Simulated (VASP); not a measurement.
# Co2Si2Au (I4/mmm) in VASP: single point with PBE

Aim: the single point of Co2Si2Au with PBE.

Program: VASP 6.6.1. These are calculated values, not measurements. Logs are shortened: lines on timing, memory, paths and dates and some standing lists are left out, and cuts for length are marked.

**1. The cell of the first run**

It takes space group I4/mmm (No. 139, tetragonal). The conventional cell has a = 3.832 Å, b = 3.832 Å, c = 9.613 Å, α = 90.00°, β = 90.00°, γ = 90.00°. Au (site symmetry 4/mmm) has 10 Si at 2.94 to 3.65 Å and 8 Co at 3.07 Å and 4 Au at 3.83 Å within 3.9 Å. Si (site symmetry 4mm) has 4 Co at 2.29 Å and 1 Si at 2.31 Å and 4 Au at 2.94 Å within 3.0 Å. Within 3.1 Å of Co (site symmetry -4m2) lie 4 Si at 2.29 Å and 4 Co at 2.71 Å and 4 Au at 3.07 Å.

**2. Single point, PBE**

File INCAR:

```
SYSTEM = Co2Si2Au
ALGO     = Normal         ! electronic algorithm
EDIFF    = 1E-6           ! SCF threshold, eV
ENCUT    = 600            ! plane-wave cutoff, eV
GGA      = PE             ! functional
GGA_COMPAT= .FALSE.      
ISIF     = 2              ! what is computed and relaxed
ISMEAR   = -1             ! smearing method
ISYM     = 0            
LASPH    = .TRUE.         ! aspherical terms in the spheres
LCHARG   = .FALSE.        ! write CHGCAR
LREAL    = .FALSE.        ! projectors in reciprocal space
LWAVE    = .FALSE.        ! write WAVECAR
NBANDS   = 26             ! bands
NELM     = 120            ! most SCF steps
PREC     = Accurate       ! precision mode
SIGMA    = 0.0279         ! smearing width, eV
```

File KPOINTS:

```
k-points
0
G
  9 9 7
  0 0 0
```

File POSCAR:

```
Co2Si2Au
1.0
    0.0000000000      3.8316930000      0.0000000000
    3.8316930000      0.0000000000      0.0000000000
    1.9158460000      1.9158460000     -4.8063040000
Au Si Co
1 2 2
Direct
    0.0000000000      0.0000000000      0.0000000000
    0.3800000000      0.3800000000      0.2400000000
    0.6200000000      0.6200000000      0.7600000000
    0.7500000000      0.2500000000      0.5000000000
    0.2500000000      0.7500000000      0.5000000000
```

Potentials or basis: VASP PAW PBE potentials, release 64 (Au, Si, Co).

Run with:

```bash
$ cat potpaw_PBE.64/Au/POTCAR potpaw_PBE.64/Si/POTCAR potpaw_PBE.64/Co/POTCAR > POTCAR
$ mpirun -np 1 vasp_std > vasp.out
```

OUTCAR:

```text
SYSTEM = Co2Si2Au
   EDIFF = 1E-6
   ENCUT = 600
   GGA = PE
   ISIF = 2
   ISMEAR = -1
   ISYM = 0
   LASPH = .TRUE.
   LREAL = .FALSE.
   NELM = 120
   PREC = Accurate

 ion  position               nearest neighbor table
   1  0.000  0.000  0.000-   2 2.94   3 2.94   3 2.94   3 2.94   2 2.94   2 2.94   3 2.94   2 2.94
                             5 3.07   4 3.07   5 3.07   4 3.07   4 3.07   5 3.07   5 3.07   4 3.07
   2  0.380  0.380  0.240-   4 2.29   5 2.29   5 2.29   4 2.29   3 2.31   1 2.94   1 2.94   1 2.94
                             1 2.94
   3  0.620  0.620  0.760-   4 2.29   5 2.29   5 2.29   4 2.29   2 2.31   1 2.94   1 2.94   1 2.94
                             1 2.94
   4  0.750  0.250  0.500-   2 2.29   3 2.29   2 2.29   3 2.29   5 2.71   5 2.71   5 2.71   5 2.71
                             1 3.07   1 3.07   1 3.07   1 3.07
   5  0.250  0.750  0.500-   2 2.29   3 2.29   2 2.29   3 2.29   4 2.71   4 2.71   4 2.71   4 2.71
                             1 3.07   1 3.07   1 3.07   1 3.07

IMPORTANT INFORMATION: All symmetrisations will be switched off!
NOSYMM: (Re-)initialisation of all symmetry stuff for point group C_1.

----------------------------------------------------------------------------------------

                                     Primitive cell

  volume of cell :      70.5655

  direct lattice vectors                    reciprocal lattice vectors
     0.000000000  3.831693000  0.000000000     0.000000000  0.260981242  0.104030013
     3.831693000  0.000000000  0.000000000     0.260981242  0.000000000  0.104030013
     1.915846000  1.915846000 -4.806304000     0.000000000  0.000000000 -0.208060081

  length of vectors
     3.831693000  3.831693000  5.517380713     0.280950979  0.280950979  0.208060081

  position of ions in fractional coordinates (direct lattice)
     0.000000000  0.000000000  0.000000000
     0.380000000  0.380000000  0.240000000
     0.620000000  0.620000000  0.760000000
     0.750000000  0.250000000  0.500000000
     0.250000000  0.750000000  0.500000000

  ion indices of the primitive-cell ions
   primitive index   ion index
                 1           1
                 2           2
                 3           3
                 4           4
                 5           5

----------------------------------------------------------------------------------------

 KPOINTS: k-points

Automatic generation of k-mesh.
 Grid dimensions read from file:
 generate k-points for:    9    9    7

 Generating k-lattice:

  Cartesian coordinates                     Fractional coordinates (reciprocal lattice)
     0.000000000  0.028997916  0.011558890     0.111111111  0.000000000  0.000000000
     0.028997916  0.000000000  0.011558890     0.000000000  0.111111111  0.000000000
     0.000000000  0.000000000 -0.029722869     0.000000000  0.000000000  0.142857143

  Length of vectors
     0.031216775  0.031216775  0.029722869

  Shift w.r.t. Gamma in fractional coordinates (k-lattice)
     0.000000000  0.000000000  0.000000000

 -----------------------------------------------------------------------------
|                                                                             |
|           W    W    AA    RRRRR   N    N  II  N    N   GGGG   !!!           |
|           W    W   A  A   R    R  NN   N  II  NN   N  G    G  !!!           |
|           W    W  A    A  R    R  N N  N  II  N N  N  G       !!!           |
|           W WW W  AAAAAA  RRRRR   N  N N  II  N  N N  G  GGG   !            |
|           WW  WW  A    A  R   R   N   NN  II  N   NN  G    G                |
|           W    W  A    A  R    R  N    N  II  N    N   GGGG   !!!           |
|                                                                             |
|     Your reciprocal lattice and k-lattice belong to different lattice       |
|     classes:                                                                |
|                                                                             |
|        The reciprocal lattice is body-centered tetragonal,                  |
|        whereas your k-lattice is base-centered monoclinic.                  |
|                                                                             |
|     Results are often still useful ...                                      |
|                                                                             |
 -----------------------------------------------------------------------------

 WARNING: IBZKPT: internal override: KBLOWUP is changed to .FALSE.
      ... skipping the blow-up phase ...

 Subroutine IBZKPT returns following result:
 ===========================================

 Found    284 irreducible k-points:

 Following reciprocal coordinates:
            Coordinates               Weight
  0.000000  0.000000  0.000000      1.000000
  0.111111  0.000000  0.000000      2.000000
  0.222222  0.000000 -0.000000      2.000000
  0.333333  0.000000 -0.000000      2.000000
  0.444444  0.000000 -0.000000      2.000000
  0.000000  0.111111  0.000000      2.000000
[... 16 lines left out ...]
 -0.111111  0.222222 -0.000000      2.000000
  0.000000  0.333333 -0.000000      2.000000
 [... further k-points ...]
   k-points           NKPTS =    284   k-points in BZ     NKDIM =    284   number of bands    NBANDS=     26
   number of dos      NEDOS =    301   number of ions     NIONS =      5
   total plane-waves  NPLWV =  49152
   dimension x,y,z NGX =    32 NGY =   32 NGZ =   48
   dimension x,y,z NGXF=    64 NGYF=   64 NGZF=   96
   ions per type =               1   2   2
   NGX,Y,Z   is equivalent  to a cutoff of  13.88, 13.88, 14.46 a.u.
   NGXF,Y,Z  is equivalent  to a cutoff of  27.77, 27.77, 28.93 a.u.
 SYSTEM =  Co2Si2Au
   PREC   = accura    normal or accurate (medium, high low for compatibility)
   ISTART =      0    job   : 0-new  1-cont  2-samecut
   ICHARG =      2    charge: 1-file 2-atom 10-const
   ISPIN  =      1    spin polarized calculation?
   LNONCOLLINEAR =      F non collinear calculations
   LSORBIT =      F    spin-orbit coupling
   LASPH  =      T    aspherical Exc in radial PAW
   ENCUT  =  600.0 eV  44.10 Ry    6.64 a.u.   7.65  7.65 11.02*2*pi/ulx,y,z
   NELM   =    120;   NELMIN=  2; NELMDL= -5     # of ELM steps
   EDIFF  = 0.1E-05   stopping-criterion for ELM
   LREAL  =      F    real-space projection
   EDIFFG = 0.1E-04   stopping-criterion for IOM
   NSW    =      0    number of steps for IOM
   IBRION =     -1    ionic relax: 0-MD 1-quasi-New 2-CG
   NFREE  =      0    steps in history (QN), initial steepest desc. (CG)
   ISIF   =      2    stress and relaxation
   ISYM   =      0    0-nonsym 1-usesym 2-fastsym
   POTIM  = 0.5000    time-step for ionic-motion
   TEBEG  =    0.0;   TEEND  =   0.0 temperature during run
   PSTRESS=    0.0 pullay stress
   NELECT =      37.0000    total number of electrons
   NUPDOWN=      -1.0000    fix difference up-down
   EMIN   =  10.00;   EMAX   =-10.00  energy-range for DOS
   EFERMI =   0.00;   METHOD = LEGACY
   ISMEAR =    -1;   SIGMA  =   0.03  broadening in eV -4-tet -1-fermi 0-gaus
   EFERMI_NEDOS =   21; number of points for ismear=-14 and -15
   IALGO  =     38    algorithm
   IMIX   =      4    mixing-type and parameters
     AMIX     =   0.40;   BMIX     =  1.00
     AMIX_MAG =   1.60;   BMIX_MAG =  1.00
  volume/ion in A,a.u.               =      14.11        95.24
  Fermi-wavevector in a.u.,A,eV,Ry     =   1.320113  2.494652 23.710859  1.742699
  Thomas-Fermi vector in A             =   2.449963
   LORBIT       =      0    0 simple, 1 ext, 2 COOP (PROOUT), +10 PAW based schemes
   GGA     = PE    functional components
   LHFCALC =     F    Hartree Fock is set to
   AEXX    =    0.0000 exact exchange contribution
   IVDW    =     0    specifies the selected vdW correction
   LEPSILON=     F    determine dielectric tensor
   LRPA    =     F    only Hartree local field effects (RPA)
 non-spin polarized calculation
  energy-cutoff  :      600.00
  volume of cell :       70.57
 maximum number of plane-waves:      2373
   NGX = 15   NGY = 15   NGZ = 21

 number of electron      36.9999992 magnetization

 Free energy of the ion-electron system (eV)
  ---------------------------------------------------
  ext. energy  EPLUGINS =         0.00000000
  ---------------------------------------------------
  free energy    TOTEN  =       -28.76342528 eV

  energy without entropy =      -28.75063501  energy(sigma->0) =      -28.75703014

 E-fermi :   9.2346     XC(G=0): -11.9668

 val. band max:        9.2322211500   @ k =  -0.4444  -0.2222   0.4286
 cond. band min:       9.2374296415   @ k =   0.1111   0.3333   0.1429
 fundamental gap:      0.0052084915
 Fermi energy:         9.2345778266

 k-point     1 :       0.0000    0.0000    0.0000
  band No.  band energies     occupation
      1      -2.4923      2.00000
      2       2.4820      2.00000
      3       2.6773      2.00000
      4       4.3263      2.00000
      5       4.6569      2.00000
      6       4.6574      2.00000
[... 18 lines left out ...]
     25      14.3798      0.00000
     26      14.9632      0.00000

 k-point     2 :       0.1111    0.0000    0.0000
  band No.  band energies     occupation
      1      -2.3548      2.00000
      2       2.1775      2.00000
      3       3.0192      2.00000
      4       4.3043      2.00000
      5       4.6595      2.00000
      6       4.6639      2.00000
[... 18 lines left out ...]
     25      15.1141      0.00000
     26      15.3038      0.00000

 k-point     3 :       0.2222    0.0000   -0.0000
  band No.  band energies     occupation
      1      -1.9552      2.00000
      2       1.8328      2.00000
      3       3.4211      2.00000
      4       4.0138      2.00000
      5       4.4229      2.00000
      6       4.7087      2.00000
[... 572 lines left out ...]
 k-point    23 :      -0.1111    0.2222   -0.0000
  band No.  band energies     occupation
      1      -1.9013      2.00000
      2       2.1436      2.00000
      3       3.2425      2.00000
      4       3.9572      2.00000
      5       4.3557      2.00000
      6       4.4009      2.00000
[... 18 lines left out ...]
     25      15.4365      0.00000
     26      16.2219      0.00000

 k-point    24 :       0.0000    0.3333   -0.0000
  band No.  band energies     occupation
      1      -1.3471      2.00000
      2       1.4684      2.00000
      3       3.2748      2.00000
      4       3.7869      2.00000
      5       4.1851      2.00000
      6       4.7620      2.00000
[... 18 lines left out ...]
     25      15.2771      0.00000
     26      15.3718      0.00000

 [... further k-points ...]

------------------------ aborting loop because EDIFF is reached ----------------------------------------

  FORCE on cell =-STRESS in cart. coord.  units (eV):
  Direction    XX          YY          ZZ          XY          YZ          ZX
  --------------------------------------------------------------------------------------
  -------------------------------------------------------------------------------------
  Total       -2.4147845     -2.4147863     -1.9811507     -0.0013530     -0.0063374     -0.0063385
  in kB      -54.8272313    -54.8272716    -44.9816570     -0.0307192     -0.1438903     -0.1439146
  external PRESSURE =     -51.5453866 kB  Pullay stress =       0.0000000 kB

 VOLUME and BASIS-vectors are now :
 -----------------------------------------------------------------------------
  energy-cutoff  :      600.00
  volume of cell :       70.57
      direct lattice vectors                 reciprocal lattice vectors
     0.000000000  3.831693000  0.000000000     0.000000000  0.260981242  0.104030013
     3.831693000  0.000000000  0.000000000     0.260981242  0.000000000  0.104030013
     1.915846000  1.915846000 -4.806304000     0.000000000  0.000000000 -0.208060081

 POSITION                                       TOTAL-FORCE (eV/Angst)
 -----------------------------------------------------------------------------------
      0.00000      0.00000      0.00000        -0.000000     -0.000001     -0.000000
      1.91585      1.91585     -1.15351        -0.000008     -0.000007     -0.412762
      3.83169      3.83169     -3.65279         0.000007      0.000008      0.412762
      1.91585      3.83169     -2.40315         0.000951     -0.000951      0.000000
      3.83169      1.91585     -2.40315        -0.000951      0.000950      0.000000
 -----------------------------------------------------------------------------------
    total drift:                                0.000001     -0.000001      0.000000

  FREE ENERGIE OF THE ION-ELECTRON SYSTEM (eV)
  ---------------------------------------------------
  free  energy   TOTEN  =       -28.7634252798 eV

  energy  without entropy=      -28.7506350063  energy(sigma->0) =      -28.75703014
```

It took 5.8 min on 1 thread of Intel Xeon 6975P-C (Granite Rapids), shared host; peak memory 0.7 GiB.

Results:

```
Free energy            : -28.7634 eV
Pressure               : -5.2 GPa
Largest force          : 0.413 eV/Å
Band gap on the k mesh : zero (an odd number of electrons rules out a gap without spin polarisation)
```

Forces in eV/Å, atoms in the order of the input:
```
Au   0.000  0.000  0.000
Si   0.000  0.000 -0.413
Si   0.000  0.000  0.413
Co   0.001 -0.001  0.000
Co  -0.001  0.001  0.000
```

Stress tensor (GPa, compression positive):
```
-5.48  0.00 -0.01
 0.00 -5.48 -0.01
-0.01 -0.01 -4.50
```

Levels at points of the mesh, in eV from the Fermi level:
| k point | band 14 | band 15 | band 16 | band 17 | band 18 | band 19 | band 20 | band 21 | band 22 | band 23 |
| --- | --- | --- | --- | --- | --- | --- | --- | --- | --- | --- |
| (0.00, 0.00, 0.00) | -1.52 | -1.14 | -0.82 | -0.67 | -0.01 | 1.11 | 1.22 | 1.22 | 1.71 | 1.72 |

Caveat: the cell stands under tension; spin-orbit coupling is left out, which moves the levels of the heavy elements; the run has no spin polarisation. Spin polarisation is off, so any magnetic state and its effect on volume and gap are missing.
